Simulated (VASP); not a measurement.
# NaHF2 (P1) in VASP: single point with LDA

Aim: the single point of NaHF2 with LDA.

Program: VASP 6.6.1. These are calculated values, not measurements. Logs are shortened: lines on timing, memory, paths and dates and some standing lists are left out, and cuts for length are marked.

### 1 The cell of the first run

The typed cell holds 4 atoms: a = 5.050 Å, b = 5.050 Å, c = 5.050 Å, α = 40.03°, β = 40.03°, γ = 40.03°.

### 2 Single point, LDA (atom 1 (Na) moved by (-0.300, -0.600) A along x and y)

The input, INCAR:

```
SYSTEM = NaHF2
PREC = Accurate ; ENCUT = 520
EDIFF = 1E-7 ; ISMEAR = 0
SIGMA = 0.05 ; LREAL = .FALSE.
LASPH = .TRUE. ; NELM = 100
ALGO = Normal ; ISIF = 2
LWAVE = .FALSE. ; LCHARG = .FALSE.
GGA = CA ; NBANDS = 19
```

The input, KPOINTS:

```
Automatic mesh
0
G
  9 9 9
  0 0 0
```

The input, POSCAR:

```
NaHF2
1.0
    1.7284452171      0.9979183114      4.6388706988
   -1.7284452171      0.9979183114      4.6388706988
    0.0000000000     -1.9958366228      4.6388706988
Na H F
1 1 2
Direct
   -0.1869917991     -0.0134254071      0.2004172062
    0.5000000000      0.5000000000      0.5000000000
    0.4100000000      0.4100000000      0.4100000000
    0.5900000000      0.5900000000      0.5900000000
```

Potentials or basis: VASP PAW LDA potentials, release 64 (Na_pv, H, F).

The run is started by

```
> cat potpaw_LDA.64/Na_pv/POTCAR potpaw_LDA.64/H/POTCAR potpaw_LDA.64/F/POTCAR > POTCAR
> mpirun -np 1 vasp_std > vasp.out
```

OUTCAR:

```text
SYSTEM = NaHF2
   PREC = Accurate
   ENCUT = 520
   EDIFF = 1E-7
   ISMEAR = 0
   LREAL = .FALSE.
   LASPH = .TRUE.
   NELM = 100
   ISIF = 2
   GGA = CA

 ion  position               nearest neighbor table
   1  0.813  0.987  0.200-   4 1.78   3 1.83   3 2.33
   2  0.500  0.500  0.500-   3 1.25   4 1.25
   3  0.410  0.410  0.410-   2 1.25   1 1.83   1 2.33
   4  0.590  0.590  0.590-   2 1.25   1 1.78

  LATTYP: Found a trigonal (rhomboedric) cell.
 ALAT       =     5.0499985332
 COS(alpha) =     0.7657073146

  Lattice vectors:

 A1 = (   1.7284452171,   0.9979183114,   4.6388706988)
 A2 = (  -1.7284452171,   0.9979183114,   4.6388706988)
 A3 = (   0.0000000000,  -1.9958366228,   4.6388706988)

Analysis of symmetry for initial positions (statically):
=====================================================================
 Subroutine PRICEL returns:
 Original cell was already a primitive cell.

 Routine SETGRP: Setting up the symmetry group for a
 trigonal (rhombohedral) supercell.

 Subroutine GETGRP returns: Found  1 space group operations
 (whereof  1 operations were pure point group operations)
 out of a pool of 12 trial point group operations.

The static configuration has the point symmetry C_1 .

Analysis of symmetry for dynamics (positions and initial velocities):
=====================================================================
 Subroutine PRICEL returns:
 Original cell was already a primitive cell.

 Routine SETGRP: Setting up the symmetry group for a
 trigonal (rhombohedral) supercell.

 Subroutine GETGRP returns: Found  1 space group operations
 (whereof  1 operations were pure point group operations)
 out of a pool of 12 trial point group operations.

The dynamic configuration has the point symmetry C_1 .

 Subroutine INISYM returns: Found  1 space group operations
 (whereof  1 operations are pure point group operations),
 and found     1 'primitive' translations

----------------------------------------------------------------------------------------

                                     Primitive cell

  volume of cell :      48.0081

  direct lattice vectors                    reciprocal lattice vectors
     1.728445217  0.997918311  4.638870699     0.289277320  0.167014339  0.071856569
    -1.728445217  0.997918311  4.638870699    -0.289277320  0.167014339  0.071856569
     0.000000000 -1.995836623  4.638870699     0.000000000 -0.334028677  0.071856569
[... 88 lines left out ...]
   EDIFF  = 0.1E-06   stopping-criterion for ELM
   LREAL  =      F    real-space projection
   EDIFFG = 0.1E-05   stopping-criterion for IOM
   NSW    =      0    number of steps for IOM
   IBRION =     -1    ionic relax: 0-MD 1-quasi-New 2-CG
   NFREE  =      0    steps in history (QN), initial steepest desc. (CG)
   ISIF   =      2    stress and relaxation
   ISYM   =      2    0-nonsym 1-usesym 2-fastsym
   POTIM  = 0.5000    time-step for ionic-motion
   TEBEG  =    0.0;   TEEND  =   0.0 temperature during run
   PSTRESS=    0.0 pullay stress
   NELECT =      22.0000    total number of electrons
   NUPDOWN=      -1.0000    fix difference up-down
   EMIN   =  10.00;   EMAX   =-10.00  energy-range for DOS
   EFERMI =   0.00;   METHOD = LEGACY
   ISMEAR =     0;   SIGMA  =   0.05  broadening in eV -4-tet -1-fermi 0-gaus
   EFERMI_NEDOS =   21; number of points for ismear=-14 and -15
   IALGO  =     38    algorithm
   IMIX   =      4    mixing-type and parameters
     AMIX     =   0.40;   BMIX     =  1.00
     AMIX_MAG =   1.60;   BMIX_MAG =  1.00
  volume/ion in A,a.u.               =      12.00        80.99
  Fermi-wavevector in a.u.,A,eV,Ry     =   1.262150  2.385118 21.674393  1.593023
  Thomas-Fermi vector in A             =   2.395573
   LORBIT       =      0    0 simple, 1 ext, 2 COOP (PROOUT), +10 PAW based schemes
   GGA     = CA    functional components
   LHFCALC =     F    Hartree Fock is set to
   AEXX    =    0.0000 exact exchange contribution
   IVDW    =     0    specifies the selected vdW correction
   LEPSILON=     F    determine dielectric tensor
   LRPA    =     F    only Hartree local field effects (RPA)
 non-spin polarized calculation
 Gauss-broadening in eV      SIGMA  =   0.05
  energy-cutoff  :      520.00
  volume of cell :       48.01
 maximum number of plane-waves:      1314
 NGX is ok and might be reduce to    40
   NGX = 19   NGY = 19   NGZ = 19

 number of electron      21.9999997 magnetization

 Free energy of the ion-electron system (eV)
  ---------------------------------------------------
  ext. energy  EPLUGINS =         0.00000000
  ---------------------------------------------------
  free energy    TOTEN  =       -17.43720677 eV

  energy without entropy =      -17.43720677  energy(sigma->0) =      -17.43720677

 E-fermi :  -3.9816     XC(G=0):  -8.7513

 val. band max:       -4.3245303120   @ k =  -0.4444  -0.1111  -0.4444
 cond. band min:       2.0038625586   @ k =   0.0000   0.0000   0.0000
 fundamental gap:      6.3283928706
 Fermi energy:        -3.9816029913

 k-point     1 :       0.0000    0.0000    0.0000
  band No.  band energies     occupation
      1     -24.2005      2.00000
      2     -23.8788      2.00000
      3     -22.0478      2.00000
      4     -21.9107      2.00000
      5     -21.3416      2.00000
      6      -8.6879      2.00000
[... 505 lines left out ...]
      6      -8.3879      2.00000
[... 11 lines left out ...]
     18      14.9388      0.00000
     19      16.5554      0.00000

 [... further k-points ...]

------------------------ aborting loop because EDIFF is reached ----------------------------------------

  FORCE on cell =-STRESS in cart. coord.  units (eV):
  Direction    XX          YY          ZZ          XY          YZ          ZX
  --------------------------------------------------------------------------------------
  -------------------------------------------------------------------------------------
  Total        2.4304806      3.3116227     -1.4640681      0.0726928      2.4863473     -3.1284191
  in kB       81.1126537    110.5190912    -48.8604812      2.4259842     82.9770983   -104.4050201
  external PRESSURE =      47.5904212 kB  Pullay stress =       0.0000000 kB

 VOLUME and BASIS-vectors are now :
 -----------------------------------------------------------------------------
  energy-cutoff  :      520.00
  volume of cell :       48.01
      direct lattice vectors                 reciprocal lattice vectors
     1.728445217  0.997918311  4.638870699     0.289277320  0.167014339  0.071856569
    -1.728445217  0.997918311  4.638870699    -0.289277320  0.167014339  0.071856569
     0.000000000 -1.995836623  4.638870699     0.000000000 -0.334028677  0.071856569

 POSITION                                       TOTAL-FORCE (eV/Angst)
 -----------------------------------------------------------------------------------
     -0.30000      1.39584      9.27774         1.676891      3.677051      0.516211
      0.00000      0.00000      6.95831        -0.054080     -0.115709      0.005725
      0.00000      0.00000      5.70581        -2.204223     -0.672622      3.688223
      0.00000      0.00000      8.21080         0.581412     -2.888720     -4.210160
 -----------------------------------------------------------------------------------
    total drift:                                0.000131     -0.000024     -0.000090

  FREE ENERGIE OF THE ION-ELECTRON SYSTEM (eV)
  ---------------------------------------------------
  free  energy   TOTEN  =       -17.4372067738 eV

  energy  without entropy=      -17.4372067738  energy(sigma->0) =      -17.43720677
```

It took 4.4 min on 1 thread of AMD EPYC 9R45 (Zen 5), shared host; peak memory 0.38 GiB.

Results:

- Free energy: -17.4372 eV
- Pressure: 4.8 GPa
- Largest force: 5.139 eV/Å
- Band gap on the k mesh: 6.33 eV (least direct gap 6.49 eV)

Forces on the atoms (eV/Å):
```
Na   1.677  3.677  0.516
H   -0.054 -0.116  0.006
F   -2.204 -0.673  3.688
F    0.581 -2.889 -4.210
```

Caveat: the cell differs from its parent crystal (atom 1 (Na) moved by (-0.300, -0.600) A along x and y); the stress differs along the axes, from -5 to 11 GPa; forces of over 1 eV/Å act on the atoms, so gaps and moduli don't describe the material at rest.
